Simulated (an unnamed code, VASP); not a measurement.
**Two plane-wave programs on Ge**

```
CELL_PARAMETERS angstrom
3.70400 0.00000 0.00000
-1.85200 3.20776 0.00000
0.00000 0.00000 28.00000
ATOMIC_POSITIONS crystal
Ge 0.33333 0.66667 0.51786
Ge 0.66667 0.33333 0.48214
```

Alike in both runs: task single point; functional LDA; k mesh 12 × 12 × 1; occupations gaussian, width 0.1 eV; no spin polarisation.

|  | VASP | unnamed code |
| --- | --- | --- |
| version | VASP 6.6.1 | unnamed code |
| potentials or method | VASP PAW LDA potentials, release 64 (Ge_d), cutoff 520 eV | scalar-relativistic, plane waves, PAW |
| valence electrons in the cell | 28 | 28 |

|  | VASP | unnamed code | unnamed code less VASP |
| --- | --- | --- | --- |
| gap on the k mesh at the Fermi level (eV) | none | none | - |
| rms of the force components (eV/Å) | 0.374 | 0.386 | +0.0126 |

LDA's correlation is that of Perdew and Zunger in VASP and of Perdew and Wang (1992) in the unnamed code. Atom by atom the forces differ by 0.013 eV/Å (rms over components). A gap of «none» marks a metal or a gap that the smearing closes.

Run times:

- unnamed code: 5.3 s of wall time on 1 thread of an Arm Neoverse V2, started by `dft run input.yaml --threads 1 --pin off --max-ram 3072MiB --backend cpu --events-out ev --progress --plain --runs-dir out`.

Each run was timed once on a host shared with other jobs, which can slow it. A run may also have computed things that aren't shown. The unnamed code was a development build.
